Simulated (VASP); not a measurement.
Input of a VASP 6.6.1 run:

The input INCAR:

```
PREC = Accurate ; ENCUT = 520
EDIFF = 1E-6 ; ISMEAR = 0
SIGMA = 0.1 ; LREAL = False
LASPH = True ; NELM = 100
ALGO = Normal ; ISIF = 2
LWAVE = False ; LCHARG = False
GGA = PS ; NBANDS = 24
```

File KPOINTS:

```
Automatic mesh
0
Gamma
  12 12 12
```

The input POSCAR:

```
TePt
1.0
    1.9593992766      1.1312596998      6.3581422118
   -1.9593992766      1.1312596998      6.3581422118
    0.0000000000     -2.2625193996      6.3581422118
Te Pt
2 2
Direct
    0.6021768978      0.6021768978      0.6021768978
    0.3978231022      0.3978231022      0.3978231022
    0.8708962825      0.8708962825      0.8708962825
    0.1291037175      0.1291037175      0.1291037175
```

Potentials or basis: VASP PAW PBE potentials, release 64 (Te, Pt).

Run with:

```bash
$ cat potpaw_PBE.64/Te/POTCAR potpaw_PBE.64/Pt/POTCAR > POTCAR
$ mpirun -np 1 vasp_std > vasp.out
```

(1) What does it give for the largest force?

(2) What does it give for the pressure?

(3) Predict the band gap on the k mesh.

## Answers

(1) 0.009 eV/Å.

(2) 5.2 GPa.

(3) zero (bands 16 and 17 overlap by 2.80 eV).

Caveat: the cell stands under pressure; the PAW data sets were made with another functional, which shifts forces and pressure a little; spin-orbit coupling is left out, which moves the levels of the heavy elements.

The PBEsol single point behind this (4 atoms in its input) took 26 min (wall time) on one MPI rank of Intel Xeon 8259CL. The host was shared, so the time is rough.
